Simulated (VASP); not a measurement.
# La2O3: relaxation of cell and atoms with r2SCAN

Crystal: La2O3.

```
CELL_PARAMETERS angstrom
3.93078 0.00000 0.00000
-1.96539 3.40415 0.00000
0.00000 0.00000 6.11195
ATOMIC_POSITIONS crystal
La 0.33333 0.66667 0.24624
La 0.66667 0.33333 0.75376
O 0.00000 0.00000 0.00000
O 0.33333 0.66667 0.64589
O 0.66667 0.33333 0.35411
```

```
Program                : VASP 6.6.1
Task                   : relaxation of cell and atoms
Functional             : r2SCAN
Potentials or basis    : VASP PAW PBE potentials, release 64 (La, O)
Cutoff                 : 600 eV
k mesh                 : 8 × 8 × 5
Occupations            : fermi-dirac, width 0.05 eV
Spin                   : no spin polarisation
Dipole correction      : no
Further INCAR settings : ALGO = Normal; EDIFF = 1e-06; IBRION = 2; EDIFFG = -0.01; NSW = 60; ISIF = 3
```

The relaxed volume is 16.36 Å³/atom, the relaxed cell is a = 3.930 Å, b = 3.930 Å, c = 6.117 Å, α = 90.00°, β = 90.00°, γ = 120.00° and the space group after relaxing (to 0.1 Å) is P-3m1 (No. 164). The energy gained by relaxing is 0.0 meV/atom and the ionic steps are 4. The pressure after relaxing is 0.0 GPa and the band gap on the k mesh is 4.32 eV (least direct gap 4.47 eV).

Final structure:
```
CELL_PARAMETERS angstrom
3.92961 0.00000 0.00000
-1.96481 3.40314 0.00000
0.00000 0.00000 6.11715
ATOMIC_POSITIONS crystal
La 0.33333 0.66667 0.24608
La 0.66667 0.33333 0.75392
O 0.00000 0.00000 0.00000
O 0.33333 0.66667 0.64614
O 0.66667 0.33333 0.35386
```

Levels at points of the mesh, in eV from the valence-band top:
```
           k point  band 16  band 17  band 18  band 19  band 20  band 21  band 22  band 23  band 24
(0.00, 0.00, 0.00)    -2.09    -1.62    -0.35    -0.35    -0.09     4.83     5.16     5.16     5.80
(0.50, 0.00, 0.00)    -0.72    -0.71    -0.64    -0.39    -0.27     4.34     5.30     5.82     5.86
```

Run time: 6.8 min on 1 thread of Intel(R) Xeon(R) 6975P-C (Granite Rapids) (shared host), peak memory 0.3 GiB.

Caveat: the PAW data sets were made with another functional, which shifts forces and pressure a little; spin-orbit coupling is left out, which moves the levels of the heavy elements. A k mesh can miss the band edges.
